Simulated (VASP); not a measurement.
# ZrNbGe2 (R-3m) in VASP: notebook

The runs below take ZrNbGe2 through single point, relaxation of cell and atoms, with PBE.

All numbers are computed with VASP 6.6.1; they aren't measurements. Logs are shortened: lines on timing, memory, paths and dates and some standing lists are left out, and cuts for length are marked.

## 1. The cell of the first run

It takes space group R-3m (No. 166, trigonal). The conventional cell has a = 3.755 Å, b = 3.755 Å, c = 18.954 Å, α = 90.00°, β = 90.00°, γ = 120.00°. Within 3.6 Å of Zr (site symmetry -3m) lie 6 Ge at 2.72 Å. Nb (site symmetry -3m) has 6 Ge at 2.64 Å within 3.5 Å. Within 3.5 Å of Ge (site symmetry 3m) lie 3 Nb at 2.64 Å and 3 Zr at 2.72 Å.

The cell was generated, and may not be a known phase.

## 2. Single point, PBE

Contents of INCAR:

```
PREC = Accurate ; ENCUT = 520
EDIFF = 1E-7 ; ISMEAR = 0
SIGMA = 0.1 ; LREAL = False
LASPH = True ; NELM = 80
ALGO = Normal ; ISIF = 2
LWAVE = False ; LCHARG = False
GGA = PE ; NBANDS = 34
```

Contents of KPOINTS:

```
Automatic mesh
0
Gamma
  6 6 6
```

Contents of POSCAR:

```
ZrNbGe2
1.0
    1.8774747809      1.0839605686      6.3181280405
   -1.8774747809      1.0839605686      6.3181280405
    0.0000000000     -2.1679211419      6.3181280397
Zr Nb Ge
1 1 2
Direct
    0.0000000000      0.0000000000      0.0000000000
    0.5000000000      0.5000000000      0.5000000000
    0.2464730394      0.2464730394      0.2464730394
    0.7535269606      0.7535269606      0.7535269606
```

Potentials or basis: VASP PAW PBE potentials, release 64 (Zr_sv, Nb_sv, Ge_d).

Run with:

```console
cat potpaw_PBE.64/Zr_sv/POTCAR potpaw_PBE.64/Nb_sv/POTCAR potpaw_PBE.64/Ge_d/POTCAR > POTCAR
mpirun -np 1 vasp_std > vasp.out
```

OUTCAR:

```text
PREC = Accurate
   ENCUT = 520
   EDIFF = 1E-7
   ISMEAR = 0
   LREAL = False
   LASPH = True
   NELM = 80
   ISIF = 2
   GGA = PE

 ion  position               nearest neighbor table
   1  0.000  0.000  0.000-   4 2.72   4 2.72   3 2.72   3 2.72   4 2.72   3 2.72
   2  0.500  0.500  0.500-   3 2.64   3 2.64   4 2.64   4 2.64   3 2.64   4 2.64
   3  0.246  0.246  0.246-   2 2.64   2 2.64   2 2.64   1 2.72   1 2.72   1 2.72
   4  0.754  0.754  0.754-   2 2.64   2 2.64   2 2.64   1 2.72   1 2.72   1 2.72

  LATTYP: Found a trigonal (rhomboedric) cell.
 ALAT       =     6.6797173595
 COS(alpha) =     0.8419981955

  Lattice vectors:

 A1 = (   1.8774747809,   1.0839605686,   6.3181280405)
 A2 = (  -1.8774747809,   1.0839605686,   6.3181280405)
 A3 = (   0.0000000000,  -2.1679211419,   6.3181280397)

Analysis of symmetry for initial positions (statically):
=====================================================================
 Subroutine PRICEL returns:
 Original cell was already a primitive cell.

 Routine SETGRP: Setting up the symmetry group for a
 trigonal (rhombohedral) supercell.

 Subroutine GETGRP returns: Found 12 space group operations
 (whereof 12 operations were pure point group operations)
 out of a pool of 12 trial point group operations.

The static configuration has the point symmetry D_3d.

Analysis of symmetry for dynamics (positions and initial velocities):
=====================================================================
 Subroutine PRICEL returns:
 Original cell was already a primitive cell.

 Routine SETGRP: Setting up the symmetry group for a
 trigonal (rhombohedral) supercell.

 Subroutine GETGRP returns: Found 12 space group operations
 (whereof 12 operations were pure point group operations)
 out of a pool of 12 trial point group operations.

The dynamic configuration has the point symmetry D_3d.

 Subroutine INISYM returns: Found 12 space group operations
 (whereof 12 operations are pure point group operations),
 and found     1 'primitive' translations

----------------------------------------------------------------------------------------

                                     Primitive cell

  volume of cell :      77.1485

  direct lattice vectors                    reciprocal lattice vectors
     1.877474781  1.083960569  6.318128041     0.266315162  0.153757130  0.052758243
    -1.877474781  1.083960569  6.318128041    -0.266315162  0.153757130  0.052758243
     0.000000000 -2.167921142  6.318128040     0.000000000 -0.307514261  0.052758243

  length of vectors
     6.679717360  6.679717360  6.679717360     0.312007136  0.312007136  0.312007136

  position of ions in fractional coordinates (direct lattice)
     0.000000000  0.000000000  0.000000000
     0.500000000  0.500000000  0.500000000
     0.246473039  0.246473039  0.246473039
     0.753526961  0.753526961  0.753526961

  ion indices of the primitive-cell ions
   primitive index   ion index
                 1           1
                 2           2
                 3           3
                 4           4

----------------------------------------------------------------------------------------

 KPOINTS: Automatic mesh

Automatic generation of k-mesh.
 Grid dimensions read from file:
 generate k-points for:    6    6    6

 Generating k-lattice:

  Cartesian coordinates                     Fractional coordinates (reciprocal lattice)
     0.044385860  0.025626188  0.008793040     0.166666667 -0.000000000  0.000000000
    -0.044385860  0.025626188  0.008793040    -0.000000000  0.166666667  0.000000000
     0.000000000 -0.051252377  0.008793040     0.000000000  0.000000000  0.166666667

  Length of vectors
     0.052001189  0.052001189  0.052001189

  Shift w.r.t. Gamma in fractional coordinates (k-lattice)
     0.000000000  0.000000000  0.000000000

 Subroutine IBZKPT returns following result:
 ===========================================

 Found     32 irreducible k-points:

 Following reciprocal coordinates:
            Coordinates               Weight
  0.000000  0.000000  0.000000      1.000000
  0.166667  0.000000  0.000000      6.000000
  0.333333 -0.000000  0.000000      6.000000
  0.500000 -0.000000  0.000000      3.000000
  0.166667  0.166667  0.000000      6.000000
  0.333333  0.166667  0.000000     12.000000
[... 16 lines left out ...]
  0.500000  0.500000  0.166667      6.000000
 -0.333333  0.500000  0.166667     12.000000
 [... further k-points ...]
   k-points           NKPTS =     32   k-points in BZ     NKDIM =     32   number of bands    NBANDS=     34
   number of dos      NEDOS =    301   number of ions     NIONS =      4
   total plane-waves  NPLWV = 125000
   dimension x,y,z NGX =    50 NGY =   50 NGZ =   50
   dimension x,y,z NGXF=   100 NGYF=  100 NGZF=  100
   ions per type =               1   1   2
   NGX,Y,Z   is equivalent  to a cutoff of  12.44, 12.44, 12.44 a.u.
   NGXF,Y,Z  is equivalent  to a cutoff of  24.89, 24.89, 24.89 a.u.
 SYSTEM =  unknown system
   PREC   = accura    normal or accurate (medium, high low for compatibility)
   ISTART =      0    job   : 0-new  1-cont  2-samecut
   ICHARG =      2    charge: 1-file 2-atom 10-const
   ISPIN  =      1    spin polarized calculation?
   LNONCOLLINEAR =      F non collinear calculations
   LSORBIT =      F    spin-orbit coupling
   LASPH  =      T    aspherical Exc in radial PAW
   ENCUT  =  520.0 eV  38.22 Ry    6.18 a.u.  12.42 12.42 12.42*2*pi/ulx,y,z
   NELM   =     80;   NELMIN=  2; NELMDL= -5     # of ELM steps
   EDIFF  = 0.1E-06   stopping-criterion for ELM
   LREAL  =      F    real-space projection
   EDIFFG = 0.1E-05   stopping-criterion for IOM
   NSW    =      0    number of steps for IOM
   IBRION =     -1    ionic relax: 0-MD 1-quasi-New 2-CG
   NFREE  =      0    steps in history (QN), initial steepest desc. (CG)
   ISIF   =      2    stress and relaxation
   ISYM   =      2    0-nonsym 1-usesym 2-fastsym
   POTIM  = 0.5000    time-step for ionic-motion
   TEBEG  =    0.0;   TEEND  =   0.0 temperature during run
   PSTRESS=    0.0 pullay stress
   NELECT =      53.0000    total number of electrons
   NUPDOWN=      -1.0000    fix difference up-down
   EMIN   =  10.00;   EMAX   =-10.00  energy-range for DOS
   EFERMI =   0.00;   METHOD = LEGACY
   ISMEAR =     0;   SIGMA  =   0.10  broadening in eV -4-tet -1-fermi 0-gaus
   EFERMI_NEDOS =   21; number of points for ismear=-14 and -15
   IALGO  =     38    algorithm
   IMIX   =      4    mixing-type and parameters
     AMIX     =   0.40;   BMIX     =  1.00
     AMIX_MAG =   1.60;   BMIX_MAG =  1.00
  volume/ion in A,a.u.               =      19.29       130.16
  Fermi-wavevector in a.u.,A,eV,Ry     =   1.444523  2.729752 28.390539  2.086646
  Thomas-Fermi vector in A             =   2.562808
   LORBIT       =      0    0 simple, 1 ext, 2 COOP (PROOUT), +10 PAW based schemes
   GGA     = PE    functional components
   LHFCALC =     F    Hartree Fock is set to
   AEXX    =    0.0000 exact exchange contribution
   IVDW    =     0    specifies the selected vdW correction
   LEPSILON=     F    determine dielectric tensor
   LRPA    =     F    only Hartree local field effects (RPA)
 non-spin polarized calculation
 Gauss-broadening in eV      SIGMA  =   0.10
  energy-cutoff  :      520.00
  volume of cell :       77.15
 maximum number of plane-waves:      2095
 NGX is ok and might be reduce to    50

 number of electron      52.9999989 magnetization

 Free energy of the ion-electron system (eV)
  ---------------------------------------------------
  ext. energy  EPLUGINS =         0.00000000
  ---------------------------------------------------
  free energy    TOTEN  =       -29.50638928 eV

  energy without entropy =      -29.48968291  energy(sigma->0) =      -29.49803610

 E-fermi :   8.7513     XC(G=0): -11.5537

 val. band max:        8.7341714797   @ k =   0.1667   0.1667   0.1667
 cond. band min:       8.7609756600   @ k =  -0.1667   0.1667   0.0000
 fundamental gap:      0.0268041803
 Fermi energy:         8.7513297269

 k-point     1 :       0.0000    0.0000    0.0000
  band No.  band energies     occupation
      1     -46.6818      2.00000
      2     -40.5090      2.00000
      3     -22.7425      2.00000
      4     -22.7377      2.00000
      5     -22.7377      2.00000
      6     -18.6299      2.00000
[... 26 lines left out ...]
     33      11.1641      0.00000
     34      11.2460      0.00000

 k-point     2 :       0.1667    0.0000    0.0000
  band No.  band energies     occupation
      1     -46.6801      2.00000
      2     -40.5057      2.00000
      3     -22.7640      2.00000
      4     -22.7442      2.00000
      5     -22.7385      2.00000
      6     -18.6254      2.00000
[... 26 lines left out ...]
     33      12.1220      0.00000
     34      12.6851      0.00000

 k-point     3 :       0.3333   -0.0000    0.0000
  band No.  band energies     occupation
      1     -46.6766      2.00000
      2     -40.4991      2.00000
      3     -22.8163      2.00000
      4     -22.7572      2.00000
      5     -22.7307      2.00000
      6     -18.6268      2.00000
[... 26 lines left out ...]
     33      12.0662      0.00000
     34      13.0954      0.00000

 k-point     4 :       0.5000   -0.0000    0.0000
  band No.  band energies     occupation
      1     -46.6749      2.00000
      2     -40.4958      2.00000
      3     -22.8421      2.00000
      4     -22.7637      2.00000
      5     -22.7268      2.00000
      6     -18.6701      2.00000
[... 26 lines left out ...]
     33      13.0915      0.00000
     34      13.1697      0.00000

 k-point     5 :       0.1667    0.1667    0.0000
  band No.  band energies     occupation
      1     -46.6801      2.00000
      2     -40.5057      2.00000
      3     -22.7640      2.00000
      4     -22.7442      2.00000
      5     -22.7385      2.00000
      6     -18.6256      2.00000
[... 621 lines left out ...]
 k-point    22 :      -0.1667    0.3333    0.1667
  band No.  band energies     occupation
      1     -46.6749      2.00000
      2     -40.4958      2.00000
      3     -22.8290      2.00000
      4     -22.7771      2.00000
      5     -22.7270      2.00000
      6     -18.6478      2.00000
[... 26 lines left out ...]
     33      11.7796      0.00000
     34      12.4632      0.00000

 k-point    23 :       0.5000    0.5000    0.1667
  band No.  band energies     occupation
      1     -46.6766      2.00000
      2     -40.4991      2.00000
      3     -22.8165      2.00000
      4     -22.7572      2.00000
      5     -22.7307      2.00000
      6     -18.6262      2.00000
[... 26 lines left out ...]
     33      11.8419      0.00000
     34      13.7612      0.00000

 k-point    24 :      -0.3333    0.5000    0.1667
  band No.  band energies     occupation
      1     -46.6749      2.00000
      2     -40.4958      2.00000
      3     -22.8292      2.00000
      4     -22.7771      2.00000
      5     -22.7270      2.00000
      6     -18.6475      2.00000
[... 26 lines left out ...]
     33      11.9254      0.00000
     34      13.1031      0.00000

 [... further k-points ...]
[... 5 lines left out ...]
  --------------------------------------------------------------------------------------
  -------------------------------------------------------------------------------------
  Total        0.0761428      0.0761428     -0.0066662      0.0000000      0.0000000     -0.0000000
  in kB        1.5812917      1.5812917     -0.1384399      0.0000000      0.0000000     -0.0000000
  external PRESSURE =       1.0080478 kB  Pullay stress =       0.0000000 kB

 VOLUME and BASIS-vectors are now :
 -----------------------------------------------------------------------------
  energy-cutoff  :      520.00
  volume of cell :       77.15
      direct lattice vectors                 reciprocal lattice vectors
     1.877474781  1.083960569  6.318128041     0.266315162  0.153757130  0.052758243
    -1.877474781  1.083960569  6.318128041    -0.266315162  0.153757130  0.052758243
     0.000000000 -2.167921142  6.318128040     0.000000000 -0.307514261  0.052758243

 POSITION                                       TOTAL-FORCE (eV/Angst)
 -----------------------------------------------------------------------------------
      0.00000      0.00000      0.00000        -0.000000     -0.000000      0.000000
      0.00000     -0.00000      9.47719         0.000000     -0.000000      0.000000
      0.00000     -0.00000      4.67174        -0.000000      0.000000     -0.028646
      0.00000     -0.00000     14.28264        -0.000000     -0.000000      0.028646
 -----------------------------------------------------------------------------------
    total drift:                                0.000000      0.000000     -0.000000

  FREE ENERGIE OF THE ION-ELECTRON SYSTEM (eV)
  ---------------------------------------------------
  free  energy   TOTEN  =       -29.5063892798 eV

  energy  without entropy=      -29.4896829116  energy(sigma->0) =      -29.49803610
```

It took 2.2 min on 1 thread of Intel Xeon 6975P-C (Granite Rapids), shared host; peak memory 0.4 GiB.

What came out:

| Quantity | Value |
| --- | --- |
| Free energy | -29.5064 eV |
| Pressure | 0.1 GPa |
| Largest force | 0.029 eV/Å |
| Band gap on the k mesh | zero (an odd number of electrons rules out a gap without spin polarisation) |

Forces in eV/Å, atoms in the order of the input:
```
Zr   0.000  0.000  0.000
Nb   0.000  0.000  0.000
Ge   0.000  0.000 -0.029
Ge   0.000  0.000  0.029
```

Stress tensor (GPa, compression positive):
```
 0.16  0.00  0.00
 0.00  0.16  0.00
 0.00  0.00 -0.01
```

Caveat: an odd number of electrons without spin polarisation forces a metal; a magnetic or distorted state may lie lower.

## 3. Single point, PBE

This run uses another cell than the first one, of 19.89 Å³/atom.

Contents of INCAR:

```
SYSTEM = ZrNbGe2
PREC = Accurate ; ENCUT = 520
EDIFF = 1E-7 ; ISMEAR = 0
SIGMA = 0.1 ; LREAL = .FALSE.
LASPH = .TRUE. ; NELM = 80
ALGO = Normal ; ISIF = 2
LWAVE = .FALSE. ; LCHARG = .TRUE.
GGA = PE ; LELF = .TRUE.
LVHAR = .TRUE. ; NBANDS = 34
```

Contents of KPOINTS:

```
Automatic mesh
0
G
  6 6 6
  0 0 0
```

Contents of POSCAR:

```
ZrNbGe2
1.0
    1.8494560600      1.0677839500      6.7153672500
   -1.8494560600      1.0677839500      6.7153672500
    0.0000000000     -2.1355679100      6.7153672500
Zr Nb Ge
1 1 2
Direct
    0.0000000000      0.0000000000      0.0000000000
    0.5000000000      0.5000000000      0.5000000000
    0.2639600000      0.2639600000      0.2639600000
    0.7360400000      0.7360400000      0.7360400000
```

Potentials or basis: VASP PAW PBE potentials, release 64 (Zr_sv, Nb_sv, Ge_d).

Run with:

```console
cat potpaw_PBE.64/Zr_sv/POTCAR potpaw_PBE.64/Nb_sv/POTCAR potpaw_PBE.64/Ge_d/POTCAR > POTCAR
mpirun -np 1 vasp_std > vasp.out
```

It took 3.2 min on 1 thread of Intel Xeon 6975P-C (Granite Rapids), shared host; peak memory 0.42 GiB.

Results (log left out):

- Free energy: -27.8569 eV
- Pressure: 1.1 GPa
- Largest force: 4.343 eV/Å
- Band gap on the k mesh: zero (an odd number of electrons rules out a gap without spin polarisation)

Forces on the atoms (eV/Å):
```
Zr   0.000  0.000  0.000
Nb   0.000  0.000  0.000
Ge   0.000  0.000 -4.343
Ge   0.000  0.000  4.343
```

Stress tensor (GPa, compression positive):
```
 5.07  0.00  0.00
 0.00  5.07  0.00
 0.00  0.00 -6.84
```

Levels at points of the mesh, in eV from the Fermi level:
```csv
k point,band 25,band 26,band 27,band 28,band 29,band 30
"(0.00, 0.00, 0.00)",-0.31,-0.31,0.30,0.30,1.44,1.47
"(0.50, 0.00, 0.00)",-1.68,-1.25,-0.51,0.91,1.52,2.18
"(0.50, 0.50, 0.00)",-2.02,-0.24,0.54,0.94,1.02,1.51
"(0.50, 0.50, 0.50)",-0.91,-0.91,0.31,0.31,0.66,1.02
```

Caveat: the stress differs along the axes, from -7 to 5 GPa; an odd number of electrons without spin polarisation forces a metal; a magnetic or distorted state may lie lower.

[end of part 1 of 2]

The gap in the log of VASP goes by the Fermi energy; the results here count the filled bands.